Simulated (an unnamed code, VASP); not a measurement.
# LaH in VASP and in the unnamed code

Contents of INCAR:

```
  ALGO = Normal
  EDIFF = 1E-6
  EDIFFG = -0.08
  ENCUT = 600
  GGA = PE
  IBRION = 2
  ISIF = 3
  ISMEAR = 0
  LASPH = True
  LCHARG = False
  LREAL = False
  LWAVE = False
  NELM = 100
  NSW = 36
  PREC = Accurate
  SIGMA = 0.2
```

The input KPOINTS:

```
k-points
0
Gamma
  7 7 3
```

POSCAR

```
LaH
1.0
    3.3063928800      0.0000000000      0.0000000000
   -1.6531964400      2.8634202300      0.0000000000
    0.0000000000      0.0000000000      8.6192137500
La H
2 2
Direct
    0.6666666700      0.3333333300      0.8594104100
    0.3333333300      0.6666666700      0.1405895900
    0.6666666700      0.3333333300      0.3318651300
    0.3333333300      0.6666666700      0.6681348700
```

Input for the unnamed code:

```yaml
crystal:
  lattice:
    - [3.30639288, 0.0, 0.0]
    - [-1.65319644, 2.86342023, 0.0]
    - [0.0, 0.0, 8.61921375]
  atoms:
    - { symbol: La, position: [0.66666667, 0.33333333, 0.85941041] }
    - { symbol: La, position: [0.33333333, 0.66666667, 0.14058959] }
    - { symbol: H, position: [0.66666667, 0.33333333, 0.33186513] }
    - { symbol: H, position: [0.33333333, 0.66666667, 0.66813487] }
basis:
  ecutwfc: 420
kpoints:
  mp_grid: { grid: [7, 7, 3] }
hamiltonian:
  xc: pbe
scf:
  occupations: { method: gaussian, width: 0.2 }
  lower_state_search: "off"
output:
  forces: true
  stress: true
  eigenvalues: true
relax:
  adjacent_minimum: "off"
  f_tol: 0.08
  max_steps: 16
  cell: { stress_tol: 0.8 }
```

Change from the starting cell: species swapped into the GdBr type (P-3m1, No. 164).

Alike in both runs: task relaxation of cell and atoms; functional PBE; k mesh 7 × 7 × 3; occupations gaussian, width 0.2 eV; no spin polarisation.

```csv
,VASP,unnamed code
version,VASP 6.6.1,unnamed code
potentials or method,"VASP PAW PBE potentials, release 64 (La, H)","scalar-relativistic, plane waves, PAW"
plane-wave cutoff (eV),600,420
valence electrons in the cell,24,24
```

|  | VASP | unnamed code | unnamed code less VASP |
| --- | --- | --- | --- |
| gap on the k mesh at the Fermi level, each at its own relaxed structure (eV) | none | none | - |
| relaxed volume (Å³/atom) | 20.92 | 22.00 | +1.078 |
| relaxed length of the cell vector where the two differ most in proportion (Å) | 5.713 | 6.231 | +0.5183 |

A gap of «none» marks a metal or a gap that the smearing closes. One of these differences is far larger than is usual between the two programs; its cause wasn't traced.

Spin-orbit coupling is off throughout.

Wall times: PBE cell relaxation in the unnamed code, 37 s on one thread of Arm Neoverse V1. Each time covers all that its run computed. The hosts were shared, so the times are rough. The unnamed code was a development build.
